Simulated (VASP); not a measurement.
# CdSe (F-43m) in VASP: single point with PBE

Aim: the single point of CdSe with PBE.

Everything below comes from runs of VASP 6.6.1. Logs are shortened: lines on timing, memory, paths and dates and some standing lists are left out, and cuts for length are marked.

## 1. The cell of the first run

Symmetry: F-43m, No. 216, cubic system. The conventional cell has a = 6.196 Å, b = 6.196 Å, c = 6.196 Å, α = 90.00°, β = 90.00°, γ = 90.00°. Within 3.5 Å of Cd (site symmetry -43m) lie 4 Se at 2.68 Å. Se (site symmetry -43m) has 4 Cd at 2.68 Å within 3.5 Å.

## 2. Single point, PBE

The input, INCAR:

```
SYSTEM = CdSe
PREC     = Accurate       ! precision mode
ENCUT    = 500            ! plane-wave cutoff, eV
EDIFF    = 1E-6           ! SCF threshold, eV
ISMEAR   = 0              ! smearing method
SIGMA    = 0.02           ! smearing width, eV
LREAL    = .FALSE.        ! projectors in reciprocal space
LASPH    = .TRUE.         ! aspherical terms in the spheres
NELM     = 120            ! most SCF steps
ALGO     = Normal         ! electronic algorithm
ISIF     = 2              ! what is computed and relaxed
LWAVE    = .FALSE.        ! write WAVECAR
LCHARG   = .FALSE.        ! write CHGCAR
GGA      = PE             ! functional
NBANDS   = 16             ! bands
GGA_COMPAT= .FALSE.
```

The input, KPOINTS:

```
regular mesh
0
G
  10 10 10
  0 0 0
```

The input, POSCAR:

```
CdSe
1.0
    0.0000000000      3.0982011594      3.0982011594
    3.0982011594      0.0000000000      3.0982011594
    3.0982011594      3.0982011594      0.0000000000
Cd Se
1 1
Direct
    0.0000000000      0.0000000000      0.0000000000
    0.2500000000      0.2500000000      0.2500000000
```

Potentials or basis: VASP PAW PBE potentials, release 64 (Cd, Se).

Run with:

```sh
$ cat potpaw_PBE.64/Cd/POTCAR potpaw_PBE.64/Se/POTCAR > POTCAR
$ mpirun -np 1 vasp_std > vasp.out
```

OUTCAR:

```text
SYSTEM = CdSe
   PREC = Accurate
   ENCUT = 500
   EDIFF = 1E-6
   ISMEAR = 0
   LREAL = .FALSE.
   LASPH = .TRUE.
   NELM = 120
   ISIF = 2
   GGA = PE

 ion  position               nearest neighbor table
   1  0.000  0.000  0.000-   2 2.68   2 2.68   2 2.68   2 2.68
   2  0.250  0.250  0.250-   1 2.68   1 2.68   1 2.68   1 2.68

  LATTYP: Found a face centered cubic cell.
 ALAT       =     6.1964023188

  Lattice vectors:

 A1 = (   0.0000000000,   3.0982011594,   3.0982011594)
 A2 = (   3.0982011594,   0.0000000000,   3.0982011594)
 A3 = (   3.0982011594,   3.0982011594,   0.0000000000)

Analysis of symmetry for initial positions (statically):
=====================================================================
 Subroutine PRICEL returns:
 Original cell was already a primitive cell.

 Routine SETGRP: Setting up the symmetry group for a
 face centered cubic supercell.

 Subroutine GETGRP returns: Found 24 space group operations
 (whereof 24 operations were pure point group operations)
 out of a pool of 48 trial point group operations.

The static configuration has the point symmetry T_d .

Analysis of symmetry for dynamics (positions and initial velocities):
=====================================================================
 Subroutine PRICEL returns:
 Original cell was already a primitive cell.

 Routine SETGRP: Setting up the symmetry group for a
 face centered cubic supercell.

 Subroutine GETGRP returns: Found 24 space group operations
 (whereof 24 operations were pure point group operations)
 out of a pool of 48 trial point group operations.

The dynamic configuration has the point symmetry T_d .

 Subroutine INISYM returns: Found 24 space group operations
 (whereof 24 operations are pure point group operations),
 and found     1 'primitive' translations

----------------------------------------------------------------------------------------

                                     Primitive cell

  volume of cell :      59.4783

  direct lattice vectors                    reciprocal lattice vectors
     0.000000000  3.098201159  3.098201159    -0.161383969  0.161383969  0.161383969
     3.098201159  0.000000000  3.098201159     0.161383969 -0.161383969  0.161383969
     3.098201159  3.098201159  0.000000000     0.161383969  0.161383969 -0.161383969

  length of vectors
     4.381518099  4.381518099  4.381518099     0.279525234  0.279525234  0.279525234

  position of ions in fractional coordinates (direct lattice)
     0.000000000  0.000000000  0.000000000
     0.250000000  0.250000000  0.250000000

  ion indices of the primitive-cell ions
   primitive index   ion index
                 1           1
                 2           2

----------------------------------------------------------------------------------------

 KPOINTS: regular mesh

Automatic generation of k-mesh.
 Grid dimensions read from file:
 generate k-points for:   10   10   10

 Generating k-lattice:

  Cartesian coordinates                     Fractional coordinates (reciprocal lattice)
    -0.016138397  0.016138397  0.016138397     0.100000000  0.000000000  0.000000000
     0.016138397 -0.016138397  0.016138397     0.000000000  0.100000000  0.000000000
     0.016138397  0.016138397 -0.016138397     0.000000000  0.000000000  0.100000000

  Length of vectors
     0.027952523  0.027952523  0.027952523

  Shift w.r.t. Gamma in fractional coordinates (k-lattice)
     0.000000000  0.000000000  0.000000000

 Subroutine IBZKPT returns following result:
 ===========================================

 Found     47 irreducible k-points:

 Following reciprocal coordinates:
            Coordinates               Weight
  0.000000  0.000000  0.000000      1.000000
  0.100000  0.000000  0.000000      8.000000
  0.200000  0.000000  0.000000      8.000000
  0.300000  0.000000  0.000000      8.000000
  0.400000  0.000000  0.000000      8.000000
  0.500000  0.000000  0.000000      4.000000
[... 16 lines left out ...]
  0.300000  0.300000  0.000000      6.000000
  0.400000  0.300000  0.000000     24.000000
 [... further k-points ...]
   k-points           NKPTS =     47   k-points in BZ     NKDIM =     47   number of bands    NBANDS=     16
   number of dos      NEDOS =    301   number of ions     NIONS =      2
   total plane-waves  NPLWV =  32768
   dimension x,y,z NGX =    32 NGY =   32 NGZ =   32
   dimension x,y,z NGXF=    64 NGYF=   64 NGZF=   64
   ions per type =               1   1
   NGX,Y,Z   is equivalent  to a cutoff of  12.14, 12.14, 12.14 a.u.
   NGXF,Y,Z  is equivalent  to a cutoff of  24.28, 24.28, 24.28 a.u.
 SYSTEM =  CdSe
   PREC   = accura    normal or accurate (medium, high low for compatibility)
   ISTART =      0    job   : 0-new  1-cont  2-samecut
   ICHARG =      2    charge: 1-file 2-atom 10-const
   ISPIN  =      1    spin polarized calculation?
   LNONCOLLINEAR =      F non collinear calculations
   LSORBIT =      F    spin-orbit coupling
   LASPH  =      T    aspherical Exc in radial PAW
   ENCUT  =  500.0 eV  36.75 Ry    6.06 a.u.   7.99  7.99  7.99*2*pi/ulx,y,z
   NELM   =    120;   NELMIN=  2; NELMDL= -5     # of ELM steps
   EDIFF  = 0.1E-05   stopping-criterion for ELM
   LREAL  =      F    real-space projection
   EDIFFG = 0.1E-04   stopping-criterion for IOM
   NSW    =      0    number of steps for IOM
   IBRION =     -1    ionic relax: 0-MD 1-quasi-New 2-CG
   NFREE  =      0    steps in history (QN), initial steepest desc. (CG)
   ISIF   =      2    stress and relaxation
   ISYM   =      2    0-nonsym 1-usesym 2-fastsym
   POTIM  = 0.5000    time-step for ionic-motion
   TEBEG  =    0.0;   TEEND  =   0.0 temperature during run
   PSTRESS=    0.0 pullay stress
   NELECT =      18.0000    total number of electrons
   NUPDOWN=      -1.0000    fix difference up-down
   EMIN   =  10.00;   EMAX   =-10.00  energy-range for DOS
   EFERMI =   0.00;   METHOD = LEGACY
   ISMEAR =     0;   SIGMA  =   0.02  broadening in eV -4-tet -1-fermi 0-gaus
   EFERMI_NEDOS =   21; number of points for ismear=-14 and -15
   IALGO  =     38    algorithm
   IMIX   =      4    mixing-type and parameters
     AMIX     =   0.40;   BMIX     =  1.00
     AMIX_MAG =   1.60;   BMIX_MAG =  1.00
  volume/ion in A,a.u.               =      29.74       200.69
  Fermi-wavevector in a.u.,A,eV,Ry     =   1.099122  2.077040 16.436791  1.208070
  Thomas-Fermi vector in A             =   2.235512
   LORBIT       =      0    0 simple, 1 ext, 2 COOP (PROOUT), +10 PAW based schemes
   GGA     = PE    functional components
   LHFCALC =     F    Hartree Fock is set to
   AEXX    =    0.0000 exact exchange contribution
   IVDW    =     0    specifies the selected vdW correction
   LEPSILON=     F    determine dielectric tensor
   LRPA    =     F    only Hartree local field effects (RPA)
 non-spin polarized calculation
 Gauss-broadening in eV      SIGMA  =   0.02
  energy-cutoff  :      500.00
  volume of cell :       59.48
 maximum number of plane-waves:      1524
   NGX = 15   NGY = 15   NGZ = 15

 number of electron      18.0000007 magnetization

 Free energy of the ion-electron system (eV)
  ---------------------------------------------------
  ext. energy  EPLUGINS =         0.00000000
  ---------------------------------------------------
  free energy    TOTEN  =        -5.49989539 eV

  energy without entropy =       -5.49989539  energy(sigma->0) =       -5.49989539

 E-fermi :   0.6266     XC(G=0):  -8.6349

 val. band max:        0.5139964312   @ k =   0.0000   0.0000   0.0000
 cond. band min:       1.0072645685   @ k =   0.0000   0.0000   0.0000
 fundamental gap:      0.4932681373
 Fermi energy:         0.6266201783

 k-point     1 :       0.0000    0.0000    0.0000
  band No.  band energies     occupation
      1     -11.7826      2.00000
      2      -7.2477      2.00000
      3      -7.2477      2.00000
      4      -7.2477      2.00000
      5      -6.9302      2.00000
      6      -6.9302      2.00000
[... 8 lines left out ...]
     15      11.4855      0.00000
     16      11.4855      0.00000

 k-point     2 :       0.1000    0.0000    0.0000
  band No.  band energies     occupation
      1     -11.7520      2.00000
      2      -7.2381      2.00000
      3      -7.2381      2.00000
      4      -7.2194      2.00000
      5      -6.9307      2.00000
      6      -6.9307      2.00000
[... 8 lines left out ...]
     15      10.9153      0.00000
     16      10.9153      0.00000

 k-point     3 :       0.2000    0.0000    0.0000
  band No.  band energies     occupation
      1     -11.6714      2.00000
      2      -7.2143      2.00000
      3      -7.2143      2.00000
      4      -7.1278      2.00000
      5      -6.9302      2.00000
      6      -6.9302      2.00000
[... 8 lines left out ...]
     15      10.4928      0.00000
     16      10.7862      0.00000

 k-point     4 :       0.3000    0.0000    0.0000
  band No.  band energies     occupation
      1     -11.5707      2.00000
      2      -7.1889      2.00000
      3      -7.1889      2.00000
      4      -6.9671      2.00000
      5      -6.9246      2.00000
      6      -6.9246      2.00000
[... 8 lines left out ...]
     15      10.7311      0.00000
     16      10.7311      0.00000

 k-point     5 :       0.4000    0.0000    0.0000
  band No.  band energies     occupation
      1     -11.4887      2.00000
      2      -7.1724      2.00000
      3      -7.1724      2.00000
      4      -6.9151      2.00000
      5      -6.9151      2.00000
      6      -6.7740      2.00000
[... 8 lines left out ...]
     15      11.6090      0.00000
     16      11.6090      0.00000

 k-point     6 :       0.5000    0.0000    0.0000
  band No.  band energies     occupation
      1     -11.4573      2.00000
      2      -7.1673      2.00000
      3      -7.1673      2.00000
      4      -6.9102      2.00000
      5      -6.9102      2.00000
      6      -6.6754      2.00000
[... 8 lines left out ...]
     15      12.4703      0.00000
     16      12.4703      0.00000
[... 267 lines left out ...]
 k-point    21 :      -0.3000    0.2000    0.0000
  band No.  band energies     occupation
      1     -11.4599      2.00000
      2      -7.1467      2.00000
      3      -7.1440      2.00000
      4      -6.9355      2.00000
      5      -6.9345      2.00000
      6      -6.7370      2.00000
[... 8 lines left out ...]
     15      11.4925      0.00000
     16      12.8371      0.00000

 k-point    22 :      -0.2000    0.2000    0.0000
  band No.  band energies     occupation
      1     -11.5367      2.00000
      2      -7.1744      2.00000
      3      -7.1614      2.00000
      4      -6.9710      2.00000
      5      -6.9419      2.00000
      6      -6.8743      2.00000
[... 8 lines left out ...]
     15      11.5830      0.00000
     16      12.6761      0.00000

 k-point    23 :       0.3000    0.3000    0.0000
  band No.  band energies     occupation
      1     -11.5022      2.00000
      2      -7.1097      2.00000
      3      -7.1097      2.00000
      4      -7.0694      2.00000
      5      -6.8977      2.00000
      6      -6.8857      2.00000
[... 8 lines left out ...]
     15      12.2115      0.00000
     16      14.0693      0.00000

 k-point    24 :       0.4000    0.3000    0.0000
  band No.  band energies     occupation
      1     -11.4383      2.00000
      2      -7.1017      2.00000
      3      -7.0823      2.00000
      4      -7.0364      2.00000
      5      -6.8926      2.00000
      6      -6.7782      2.00000
[... 8 lines left out ...]
     15      12.5890      0.00000
     16      13.8697      0.00000

 [... further k-points ...]

------------------------ aborting loop because EDIFF is reached ----------------------------------------

  FORCE on cell =-STRESS in cart. coord.  units (eV):
  Direction    XX          YY          ZZ          XY          YZ          ZX
  --------------------------------------------------------------------------------------
  -------------------------------------------------------------------------------------
  Total        0.0870765      0.0870765      0.0870765      0.0000000      0.0000000     -0.0000000
  in kB        2.3455942      2.3455942      2.3455942      0.0000000      0.0000000     -0.0000000
  external PRESSURE =       2.3455942 kB  Pullay stress =       0.0000000 kB

 VOLUME and BASIS-vectors are now :
 -----------------------------------------------------------------------------
  energy-cutoff  :      500.00
  volume of cell :       59.48
      direct lattice vectors                 reciprocal lattice vectors
     0.000000000  3.098201159  3.098201159    -0.161383969  0.161383969  0.161383969
     3.098201159  0.000000000  3.098201159     0.161383969 -0.161383969  0.161383969
     3.098201159  3.098201159  0.000000000     0.161383969  0.161383969 -0.161383969

 POSITION                                       TOTAL-FORCE (eV/Angst)
 -----------------------------------------------------------------------------------
      0.00000      0.00000      0.00000        -0.000000     -0.000000     -0.000000
      1.54910      1.54910      1.54910         0.000000      0.000000      0.000000
 -----------------------------------------------------------------------------------
    total drift:                                0.000000      0.000000      0.000000

  FREE ENERGIE OF THE ION-ELECTRON SYSTEM (eV)
  ---------------------------------------------------
  free  energy   TOTEN  =        -5.4998953931 eV

  energy  without entropy=       -5.4998953931  energy(sigma->0) =       -5.49989539
```

Wall time 36 s (1 thread of Intel Xeon 8481C, shared host); peak memory 0.2 GiB.

Results:

| Property | Result |
| --- | --- |
| Free energy | -5.4999 eV |
| Pressure | 0.2 GPa |
| Band gap on the k mesh | 0.49 eV |

Levels at points of the mesh, in eV from the valence-band top:
| k point | band 7 | band 8 | band 9 | band 10 | band 11 | band 12 |
| --- | --- | --- | --- | --- | --- | --- |
| (0.00, 0.00, 0.00) | 0.00 | 0.00 | 0.00 | 0.49 | 5.93 | 5.93 |
| (0.50, 0.00, 0.00) | -4.07 | -0.67 | -0.67 | 2.32 | 6.43 | 6.43 |
| (0.50, 0.50, 0.00) | -3.83 | -1.67 | -1.67 | 3.24 | 3.69 | 8.86 |

Caveat: semilocal functionals underestimate gaps, and a narrow one can read as zero.
